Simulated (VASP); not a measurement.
Here is a VASP 6.6.1 calculation.

File INCAR:

```
PREC     = Accurate       # precision mode
ENCUT    = 520            # plane-wave cutoff, eV
EDIFF    = 1E-6           # SCF threshold, eV
ISMEAR   = 0              # smearing method
SIGMA    = 0.01           # smearing width, eV
LREAL    = Auto         
LASPH    = T              # aspherical terms in the spheres
NELM     = 150            # most SCF steps
ALGO     = Normal         # electronic algorithm
ISIF     = 2              # what is computed and relaxed
LWAVE    = F              # write WAVECAR
LCHARG   = F              # write CHGCAR
ISPIN    = 2              # spin polarisation
MAGMOM   = 0 0 0 0 0 0 0 0.333 0.333 0 0 0 0.333 0 0 0 0 0 0 0 0 0 0 0 0 0 0 0 0 0 0 0 0 0 0 0 0 0 0 0 0 # initial moments
LORBIT   = 11             # projections on sites
LMAXMIX  = 4              # l up to which the mixer works
GGA      = PS             # functional
NELECT   = 359.0        
NBANDS   = 209            # bands
LUSENCCL = F
```

Contents of KPOINTS:

```
regular mesh
0
Gamma
  2 2 2
```

Contents of POSCAR:

```
W14S27
1.0
    6.2921674577     -5.4491768533      0.0000000000
   -7.8652093135     -2.7245884366      0.0000000000
    0.0000000000      0.0000000000    -12.7046047228
W S
14 27
Direct
    0.3329141158      0.6661763359      0.7505309596
    0.9045594789      0.5233603304      0.7501324701
    0.4756863656      0.3803589956      0.7501596706
    0.0475314677      0.2374833257      0.7501409912
    0.6188809754      0.0945777266      0.7501227406
    0.1902396351      0.9519756941      0.7500940030
    0.7616254542      0.8092719790      0.7500596223
    0.5102040964      0.6163759011      0.2502726050
    0.1062121943      0.4770042783      0.2484256522
    0.6670791856      0.3337186064      0.2530260804
    0.2380814557      0.1908554864      0.2504126179
    0.8075223395      0.0472951765      0.2513266418
    0.3817325629      0.9014242035      0.2464970245
    0.9547918414      0.7614886134      0.2513589750
    0.9164088575      0.5252402181      0.3736505529
    0.4711841674      0.3846911576      0.3750682358
    0.0523310189      0.2418716594      0.3744969924
    0.6119253974      0.0860563939      0.3742760379
    0.1945661677      0.9487797851      0.3733364267
    0.7532263779      0.8055078952      0.3729122416
    0.5236853779      0.6184930255      0.8738180912
    0.0946119553      0.4753546537      0.8738462385
    0.6663292999      0.3327630849      0.8736132392
    0.2378582782      0.1898337590      0.8737860138
    0.8094467088      0.0472136200      0.8737442643
    0.3807587657      0.9045676099      0.8738085931
    0.9520280396      0.7614980748      0.8736524402
    0.3326990920      0.6675484293      0.1226002898
    0.9061365411      0.5221150273      0.1294541242
    0.4794361878      0.3840286774      0.1289421042
    0.0458138899      0.2374281858      0.1269542932
    0.6186830633      0.0982220197      0.1278975203
    0.1904988494      0.9525418594      0.1265386366
    0.7580570627      0.8052724052      0.1294282297
    0.5232111800      0.6185539527      0.6267377846
    0.0951086942      0.4756868152      0.6267232493
    0.6663293789      0.3327083979      0.6266057923
    0.2378771474      0.1899720343      0.6264672845
    0.8093960116      0.0473070905      0.6264163286
    0.3806719576      0.9041788747      0.6266636139
    0.9521771123      0.7614574144      0.6264854358
```

Potentials or basis: VASP PAW PBE potentials, release 64 (W_sv, S).

Run with:

```console
$ cat potpaw_PBE.64/W_sv/POTCAR potpaw_PBE.64/S/POTCAR > POTCAR
$ mpirun -np 1 vasp_std > vasp.out
```

(1) Estimate the largest force.

(2) Estimate the net moment.

(3) Predict the site moments.

Results:

(1) 0.027 eV/Å.

(2) 0.25 μB per cell.

(3) W +0.00, -0.00, +0.04, +0.02, +0.01, +0.09 (each value once); S +0.00, -0.00, +0.01 (each value once) μB.

Caveat: the k points lie up to 0.44 Å⁻¹ apart; the cell carries a net charge on a neutralising background, which shifts energy and pressure; the cell differs from its parent crystal (atoms taken out, then relaxed in part); the PAW data sets were made with another functional, which shifts forces and pressure a little.

The PBEsol single point behind this (41 atoms in its input) took 4.6 min of wall time on one NVIDIA H100 GPU, with one MPI rank of Intel Xeon 8481C. The host was shared, so the time is rough.
